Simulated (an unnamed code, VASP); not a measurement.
**YN: VASP beside the unnamed code**

Contents of POSCAR:

```
YN
1.0
    0.0000000000      2.4723888561      2.4355319754
    2.4723888561      0.0000000000      2.4355319754
    2.4723888561      2.4723888561      0.0000000000
Y N
1 1
Direct
    0.0000000000      0.0000000000      0.0000000000
    0.5000000000      0.5000000000      0.5000000000
```

The input INCAR.step1:

```
  ALGO = Normal
  EDIFF = 1E-5
  ENCUT = 660
  GGA = PE
  GGA_COMPAT = False
  ISMEAR = 0
  LASPH = True
  LCHARG = False
  LREAL = False
  LWAVE = True
  NBANDS = 15
  NELM = 120
  PREC = Accurate
  SIGMA = 0.01
```

Contents of INCAR.step2:

```
  ALGO = Normal
  EDIFF = 1E-6
  ENCUT = 660
  GGA_COMPAT = False
  ISIF = 2
  ISMEAR = 0
  ISTART = 1
  LASPH = True
  LCHARG = True
  LELF = True
  LMIXTAU = True
  LREAL = False
  LVHAR = True
  LWAVE = False
  METAGGA = R2SCAN
  NBANDS = 15
  NELM = 120
  PREC = Accurate
  SIGMA = 0.01
```

File KPOINTS:

```
k-points
0
Gamma
  10 10 10
```

Input for the unnamed code:

```yaml
crystal:
  lattice:
    - [0.0, 2.4723888561, 2.4355319754]
    - [2.4723888561, 0.0, 2.4355319754]
    - [2.4723888561, 2.4723888561, 0.0]
  atoms:
    - { symbol: "Y", position: [0.0, 0.0, 0.0] }
    - { symbol: "N", position: [0.5, 0.5, 0.5] }
basis:
  ecutwfc: 500
kpoints:
  mp_grid: { grid: [10, 10, 10] }
  band_path:
    path:
      - [0.0, 0.0, 0.0]
      - [0.0, 0.0, 0.0]
      - [0.5, 0.5, 0.0]
      - [0.0, 0.5, 0.5]
      - [0.5, 0.5, 0.5]
      - [0.0, 0.0, 0.5]
      - [0.5, 0.5, 0.5]
      - [0.0, 0.0, 0.5]
    npoints: 1
hamiltonian:
  xc: r2scan
  pseudopotentials: { kind: paw, paw: { folder: soft_1 } }
scf:
  occupations: { method: fixed }
  n_extra_bands: 5
output:
  forces: true
  stress: true
  eigenvalues: true
```

Alike in both runs: task single point; functional r2SCAN; k mesh 10 × 10 × 10; no spin polarisation.

|  | VASP | unnamed code |
| --- | --- | --- |
| version | VASP 6.6.1 | unnamed code |
| potentials or method | VASP PAW PBE potentials, release 64 (Y_sv, N), cutoff 660 eV | scalar-relativistic, plane waves, PAW |
| occupations | gaussian, width 0.01 eV | fixed |
| valence electrons in the cell | 16 | 16 |

VASP gave:

```
gap on the k mesh at the Fermi level (eV)                     : 0.55
least direct gap on the mesh (eV)                             : 1.00
pressure (GPa)                                                : -2.3
traceless stress, the component that is largest in VASP (GPa) : 2.34
```

Problem. What did the unnamed code give for the same quantities?

Solution. gap on the k mesh at the Fermi level (eV): 0.53; least direct gap on the mesh (eV): 0.98; pressure (GPa): -2.4; traceless stress, the component that is largest in VASP (GPa): 2.36.

VASP's potentials were made for PBE, not for r2SCAN. The unnamed code's warnings: metallic iterate.

How long it took:

- unnamed code: 2.2 s of wall time on 4 threads of an Arm Neoverse V1, started by `dft run input.yaml --threads 4 --pin off --max-ram 10240MiB --backend cpu --events-out ev --progress --plain --runs-dir out`.

Each time is that of a single run on a shared host, so it is rough. A run may also have computed things that aren't shown. The unnamed code was a development build.
